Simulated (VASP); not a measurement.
Input of a VASP 6.6.1 run:

File INCAR:

```
  PREC = Accurate
  ENCUT = 520
  EDIFF = 1E-7
  ISMEAR = 0
  SIGMA = 0.05
  LREAL = False
  LASPH = True
  NELM = 100
  ALGO = Normal
  ISIF = 2
  LWAVE = False
  LCHARG = False
  GGA = PS
  NBANDS = 23
```

File KPOINTS:

```
Automatic mesh
0
Gamma
  8 8 6
```

Contents of POSCAR:

```
AcC
1.0
    3.9581624463      0.0000000000      0.0000000000
    0.0000000000      3.9581624463      0.0000000000
    0.0000000000      0.0000000000      6.7507587017
Ac C
2 2
Direct
    0.0000000000      0.5000000000      0.0000000000
    0.5000000000      0.0000000000      0.5000000000
    0.0000000000      0.0000000000      0.2500000000
    0.0000000000      0.0000000000      0.7500000000
```

Potentials or basis: VASP PAW PBE potentials, release 64 (Ac, C).

The run is started by

```console
$ cat potpaw_PBE.64/Ac/POTCAR potpaw_PBE.64/C/POTCAR > POTCAR
$ mpirun -np 1 vasp_std > vasp.out
```

**Question.** Estimate the pressure.

**Answer.** 0.1 GPa.

**Question.** Predict the band gap on the k mesh.

**Answer.** Zero (bands 15 and 16 overlap by 0.88 eV).

Caveat: the PAW data sets were made with another functional, which shifts forces and pressure a little; spin-orbit coupling is left out, which moves the levels of the heavy elements.

Run time: the PBEsol single point behind this (4 atoms in its input) needed 86 s (wall time) on one MPI rank of Intel Xeon 6975P-C (Granite Rapids). The host was shared with other jobs, which can slow a run.
